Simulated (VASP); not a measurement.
Input of a VASP 6.6.1 run:

The input INCAR:

```
SYSTEM = ZnIF
ALGO = Normal ; DIPOL = 0.5 0.5 0.312
EDIFF = 1E-6 ; ENCUT = 520
GGA = PE ; IDIPOL = 3
ISIF = 2 ; ISMEAR = -1
LASPH = .TRUE. ; LCHARG = .TRUE.
LDIPOL = .TRUE. ; LELF = .TRUE.
LREAL = .FALSE. ; LVACPOTAV = .TRUE.
LVHAR = .TRUE. ; LWAVE = .FALSE.
NBANDS = 20 ; NELM = 60
PREC = Accurate ; SIGMA = 0.02
```

KPOINTS

```
k-points
0
G
  12 12 1
  0 0 0
```

The input POSCAR:

```
ZnIF
1.0
    3.7164122115      0.0000000000      0.0000000000
   -1.8582061058      3.2185073861      0.0000000000
    0.0000000000      0.0000000000     28.8618571336
Zn F I
1 1 1
Direct
    0.0000000000      0.0000000000      0.3219481122
    0.3333333333      0.6666666667      0.3496991472
    0.6666666667      0.3333333333      0.2638434774
```

Potentials or basis: VASP PAW PBE potentials, release 64 (Zn, F, I).

Launch:

```console
$ cat potpaw_PBE.64/Zn/POTCAR potpaw_PBE.64/F/POTCAR potpaw_PBE.64/I/POTCAR > POTCAR
$ mpirun -np 1 vasp_std > vasp.out
```

(1) Predict the largest force.

(2) Predict the band gap on the k mesh.

## Answers

(1) 0.211 eV/Å.

(2) 1.34 eV, direct.

Caveat: spin-orbit coupling is left out, which moves the levels of the heavy elements.

Timing: the PBE single point behind this (3 atoms in its input) took 2.8 min of wall time on one MPI rank of Intel Xeon 6975P-C (Granite Rapids). The host was shared, so the time is rough.
